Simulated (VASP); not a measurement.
# BeH2 (Im-3m) in VASP: notebook

BeH2 is run at these levels: PBE; tasks: single point, relaxation of cell and atoms.

All numbers are computed with VASP 6.6.1; they aren't measurements. Logs are shortened: lines on timing, memory, paths and dates and some standing lists are left out, and cuts for length are marked.

## Step 1: The cell of the first run

Symmetry: Im-3m, No. 229, cubic system. Conventional cell: a = 6.753 Å, b = 6.753 Å, c = 6.753 Å, α = 90.00°, β = 90.00°, γ = 90.00°. Within 1.7 Å of Be (site symmetry -4m2) lie 4 H at 1.24 Å. H (site symmetry mm2) has 2 H at 1.19 Å and 2 Be at 1.24 Å within 1.6 Å.

The cell was built from a structure type or drawn by symmetry, and may not be a known phase.

## Step 2: Single point, PBE

Contents of INCAR:

```
ALGO = Normal
EDIFF = 1E-6
ENCUT = 520
GGA = PE
ISIF = 2
ISMEAR = 0
LASPH = True
LCHARG = False
LREAL = Auto
LWAVE = False
NBANDS = 27
NELM = 80
PREC = Accurate
SIGMA = 0.1
```

Contents of KPOINTS:

```
k-points
0
Gamma
  4 4 4
```

Contents of POSCAR:

```
BeH2
1.0
   -3.3766551600      3.3766551600      3.3766551600
    3.3766551600     -3.3766551600      3.3766551600
    3.3766551600      3.3766551600     -3.3766551600
Be H
6 12
Direct
    0.5000000000      0.7500000000      0.2500000000
    0.7500000000      0.2500000000      0.5000000000
    0.7500000000      0.5000000000      0.2500000000
    0.5000000000      0.2500000000      0.7500000000
    0.2500000000      0.7500000000      0.5000000000
    0.2500000000      0.5000000000      0.7500000000
    0.5883531800      0.0000000000      0.4116468200
    0.5883531800      0.5883531800      0.1767063500
    0.4116468200      0.8232936500      0.4116468200
    0.4116468200      0.5883531800      0.0000000000
    0.8232936500      0.4116468200      0.4116468200
    0.5883531800      0.1767063500      0.5883531800
    0.0000000000      0.4116468200      0.5883531800
    0.5883531800      0.4116468200      0.0000000000
    0.0000000000      0.5883531800      0.4116468200
    0.4116468200      0.0000000000      0.5883531800
    0.4116468200      0.4116468200      0.8232936500
    0.1767063500      0.5883531800      0.5883531800
```

Potentials or basis: VASP PAW PBE potentials, release 64 (Be, H).

The run is started by

```console
cat potpaw_PBE.64/Be/POTCAR potpaw_PBE.64/H/POTCAR > POTCAR
mpirun -np 1 vasp_std > vasp.out
```

OUTCAR:

```text
EDIFF = 1E-6
   ENCUT = 520
   GGA = PE
   ISIF = 2
   ISMEAR = 0
   LASPH = True
   LREAL = Auto
   NELM = 80
   PREC = Accurate

 ion  position               nearest neighbor table
   1  0.500  0.750  0.250-   7 1.24  10 1.24   9 1.24   8 1.24   2 2.39   3 2.39   5 2.39   6 2.39

   2  0.750  0.250  0.500-   7 1.24  13 1.24  12 1.24  11 1.24   6 2.39   1 2.39   3 2.39   4 2.39

   3  0.750  0.500  0.250-  14 1.24  15 1.24   8 1.24  11 1.24   5 2.39   2 2.39   1 2.39   4 2.39
[... 7 lines left out ...]
   7  0.588  0.000  0.412-   1 1.24   2 1.24
   8  0.588  0.588  0.177-   1 1.24   3 1.24
   9  0.412  0.823  0.412-   1 1.24   5 1.24
  10  0.412  0.588  0.000-   1 1.24   6 1.24
  11  0.823  0.412  0.412-   2 1.24   3 1.24
  12  0.588  0.177  0.588-   2 1.24   4 1.24
  13  0.000  0.412  0.588-   2 1.24   6 1.24
  14  0.588  0.412  0.000-   3 1.24   4 1.24
  15  0.000  0.588  0.412-   3 1.24   5 1.24
  16  0.412  0.000  0.588-   4 1.24   5 1.24
  17  0.412  0.412  0.823-   4 1.24   6 1.24
  18  0.177  0.588  0.588-   5 1.24   6 1.24

  LATTYP: Found a body centered cubic cell.
 ALAT       =     6.7533103200

  Lattice vectors:

 A1 = (  -3.3766551600,   3.3766551600,   3.3766551600)
 A2 = (   3.3766551600,  -3.3766551600,   3.3766551600)
 A3 = (   3.3766551600,   3.3766551600,  -3.3766551600)

Analysis of symmetry for initial positions (statically):
=====================================================================
 Subroutine PRICEL returns:
 Original cell was already a primitive cell.

 Routine SETGRP: Setting up the symmetry group for a
 body centered cubic supercell.

 Subroutine GETGRP returns: Found 48 space group operations
 (whereof 48 operations were pure point group operations)
 out of a pool of 48 trial point group operations.

The static configuration has the point symmetry O_h .

Analysis of symmetry for dynamics (positions and initial velocities):
=====================================================================
 Subroutine PRICEL returns:
 Original cell was already a primitive cell.

 Routine SETGRP: Setting up the symmetry group for a
 body centered cubic supercell.

 Subroutine GETGRP returns: Found 48 space group operations
 (whereof 48 operations were pure point group operations)
 out of a pool of 48 trial point group operations.

The dynamic configuration has the point symmetry O_h .

 Subroutine INISYM returns: Found 48 space group operations
[... 117 lines left out ...]
   NFREE  =      0    steps in history (QN), initial steepest desc. (CG)
   ISIF   =      2    stress and relaxation
   ISYM   =      2    0-nonsym 1-usesym 2-fastsym
   POTIM  = 0.5000    time-step for ionic-motion
   TEBEG  =    0.0;   TEEND  =   0.0 temperature during run
   PSTRESS=    0.0 pullay stress
   NELECT =      24.0000    total number of electrons
   NUPDOWN=      -1.0000    fix difference up-down
   EMIN   =  10.00;   EMAX   =-10.00  energy-range for DOS
   EFERMI =   0.00;   METHOD = LEGACY
   ISMEAR =     0;   SIGMA  =   0.10  broadening in eV -4-tet -1-fermi 0-gaus
   EFERMI_NEDOS =   21; number of points for ismear=-14 and -15
   IALGO  =     38    algorithm
   IMIX   =      4    mixing-type and parameters
     AMIX     =   0.40;   BMIX     =  1.00
     AMIX_MAG =   1.60;   BMIX_MAG =  1.00
  volume/ion in A,a.u.               =       8.56        57.74
  Fermi-wavevector in a.u.,A,eV,Ry     =   0.880992  1.664833 10.560115  0.776147
  Thomas-Fermi vector in A             =   2.001427
   LORBIT       =      0    0 simple, 1 ext, 2 COOP (PROOUT), +10 PAW based schemes
   GGA     = PE    functional components
   LHFCALC =     F    Hartree Fock is set to
   AEXX    =    0.0000 exact exchange contribution
   IVDW    =     0    specifies the selected vdW correction
   LEPSILON=     F    determine dielectric tensor
   LRPA    =     F    only Hartree local field effects (RPA)
 non-spin polarized calculation
 Gauss-broadening in eV      SIGMA  =   0.10
  energy-cutoff  :      520.00
  volume of cell :      154.00
 maximum number of plane-waves:      4196
 NGX is ok and might be reduce to    48
   NGX = 21   NGY = 21   NGZ = 21

 number of electron      23.9999998 magnetization

 Free energy of the ion-electron system (eV)
  ---------------------------------------------------
  ext. energy  EPLUGINS =         0.00000000
  ---------------------------------------------------
  free energy    TOTEN  =       -48.07604943 eV

  energy without entropy =      -48.07604943  energy(sigma->0) =      -48.07604943

 E-fermi :   0.1883     XC(G=0):  -7.0020

 val. band max:       -0.3125601004   @ k =   0.5000   0.0000   0.0000
 cond. band min:       2.0014978180   @ k =  -0.2500   0.2500   0.2500
 fundamental gap:      2.3140579184
 Fermi energy:         0.1883155444

 k-point     1 :       0.0000    0.0000    0.0000
  band No.  band energies     occupation
      1     -12.3966      2.00000
      2     -11.8355      2.00000
      3     -11.8355      2.00000
      4      -5.8900      2.00000
      5      -5.8900      2.00000
      6      -5.8900      2.00000
[... 205 lines left out ...]
     23       8.4028      0.00000
     24       8.4028      0.00000
 [bands above 24 left out]

------------------------ aborting loop because EDIFF is reached ----------------------------------------

  FORCE on cell =-STRESS in cart. coord.  units (eV):
  Direction    XX          YY          ZZ          XY          YZ          ZX
  --------------------------------------------------------------------------------------
  -------------------------------------------------------------------------------------
  Total       29.6856207     29.6856207     29.6856207     -0.0000000     -0.0000000     -0.0000000
  in kB      308.8421688    308.8421688    308.8421688     -0.0000000     -0.0000000     -0.0000000
  external PRESSURE =     308.8421688 kB  Pullay stress =       0.0000000 kB

 VOLUME and BASIS-vectors are now :
 -----------------------------------------------------------------------------
  energy-cutoff  :      520.00
  volume of cell :      154.00
      direct lattice vectors                 reciprocal lattice vectors
    -3.376655160  3.376655160  3.376655160     0.000000000  0.148075529  0.148075529
     3.376655160 -3.376655160  3.376655160     0.148075529  0.000000000  0.148075529
     3.376655160  3.376655160 -3.376655160     0.148075529  0.148075529  0.000000000

 POSITION                                       TOTAL-FORCE (eV/Angst)
 -----------------------------------------------------------------------------------
      1.68833      0.00000      3.37666        -0.000000      0.000000     -0.000000
      0.00000      3.37666      1.68833        -0.000000      0.000000      0.000000
      0.00000      1.68833      3.37666        -0.000000      0.000000     -0.000000
      1.68833      3.37666      0.00000        -0.000000      0.000000      0.000000
      3.37666      0.00000      1.68833        -0.000000      0.000000     -0.000000
      3.37666      1.68833      0.00000        -0.000000      0.000000      0.000000
[... 10 lines left out ...]
      2.77998      2.77998     -0.00000        -1.498035     -1.498035      0.000000
      3.37666      0.59668      0.59668        -0.000000      1.498035      1.498035
 -----------------------------------------------------------------------------------
    total drift:                               -0.000000     -0.000000      0.000000

  FREE ENERGIE OF THE ION-ELECTRON SYSTEM (eV)
  ---------------------------------------------------
  free  energy   TOTEN  =       -48.0760494305 eV

  energy  without entropy=      -48.0760494305  energy(sigma->0) =      -48.07604943
```

OSZICAR:

```text
N       E                     dE             d eps       ncg     rms          rms(c)
DAV:   1     0.525627212175E+02    0.52563E+02   -0.93418E+03   432   0.714E+02
DAV:   2    -0.510701215210E+02   -0.10363E+03   -0.97586E+02   539   0.153E+02
DAV:   3    -0.577918088595E+02   -0.67217E+01   -0.66783E+01   552   0.381E+01
DAV:   4    -0.578640974836E+02   -0.72289E-01   -0.72200E-01   549   0.411E+00
DAV:   5    -0.578650448449E+02   -0.94736E-03   -0.94716E-03   532   0.451E-01    0.150E+01
DAV:   6    -0.507351643054E+02    0.71299E+01   -0.37706E+00   495   0.740E+00    0.774E+00
DAV:   7    -0.480507513724E+02    0.26844E+01   -0.51475E+00   510   0.879E+00    0.137E+00
DAV:   8    -0.480861061954E+02   -0.35355E-01   -0.43230E-01   475   0.253E+00    0.569E-01
DAV:   9    -0.480700219397E+02    0.16084E-01   -0.13215E-02   543   0.519E-01    0.288E-01
DAV:  10    -0.480739501141E+02   -0.39282E-02   -0.26685E-02   455   0.591E-01    0.130E-01
DAV:  11    -0.480757761841E+02   -0.18261E-02   -0.27174E-03   473   0.200E-01    0.304E-02
DAV:  12    -0.480760462775E+02   -0.27009E-03   -0.23453E-04   471   0.571E-02    0.949E-03
DAV:  13    -0.480760481295E+02   -0.18520E-05   -0.11847E-05   514   0.160E-02    0.172E-03
DAV:  14    -0.480760495840E+02   -0.14545E-05   -0.23749E-06   514   0.667E-03    0.231E-03
DAV:  15    -0.480760494305E+02    0.15351E-06   -0.37148E-07   436   0.244E-03
   1 F= -.48076049E+02 E0= -.48076049E+02  d E =-.672934E-13
```

stdout:

```text
POSCAR found type information on POSCAR BeH
 POSCAR found :  2 types and      18 ions
 scaLAPACK will be used
 LDA part: xc-table for (Slater+PW92), standard interpolation
 POSCAR, INCAR and KPOINTS ok, starting setup
 FFT: planning ... GRIDC
 FFT: planning ... GRID_SOFT
 FFT: planning ... GRID
 WAVECAR not read
 entering main loop
```

Wall time 70 s (1 thread of AMD EPYC 7R43 (Zen 3), shared host); peak memory 0.27 GiB.

What came out:

| Item | Value |
| --- | --- |
| Free energy | -48.0760 eV |
| Pressure | 30.9 GPa |
| Largest force | 2.119 eV/Å |
| Band gap on the k mesh | 2.31 eV (least direct gap 2.92 eV) |

Forces on the atoms (eV/Å):
```
Be   0.000  0.000  0.000
Be   0.000  0.000  0.000
Be   0.000  0.000  0.000
Be   0.000  0.000  0.000
Be   0.000  0.000  0.000
Be   0.000  0.000  0.000
H   -1.498  0.000  1.498
H    1.498  1.498  0.000
H   -1.498  0.000 -1.498
H    1.498 -1.498  0.000
H    0.000 -1.498 -1.498
H    1.498  0.000  1.498
H    0.000  1.498 -1.498
H   -1.498  1.498  0.000
H    0.000 -1.498  1.498
H    1.498  0.000 -1.498
H   -1.498 -1.498  0.000
H    0.000  1.498  1.498
```

Levels at points of the mesh, in eV from the valence-band top:
| k point | band 9 | band 10 | band 11 | band 12 | band 13 | band 14 | band 15 | band 16 |
| --- | --- | --- | --- | --- | --- | --- | --- | --- |
| (0.00, 0.00, 0.00) | -4.28 | -0.86 | -0.86 | -0.86 | 2.59 | 2.67 | 2.67 | 2.67 |
| (0.50, 0.00, 0.00) | -4.19 | -1.44 | -1.08 | 0.00 | 3.72 | 3.73 | 4.45 | 5.37 |
| (0.50, 0.50, 0.50) | -4.12 | -0.32 | -0.32 | -0.32 | 2.78 | 2.78 | 2.78 | 4.92 |

Caveat: the cell stands under pressure; forces of over 1 eV/Å act on the atoms, so gaps and moduli don't describe the material at rest.

(Part 1 of 2 ends here.)
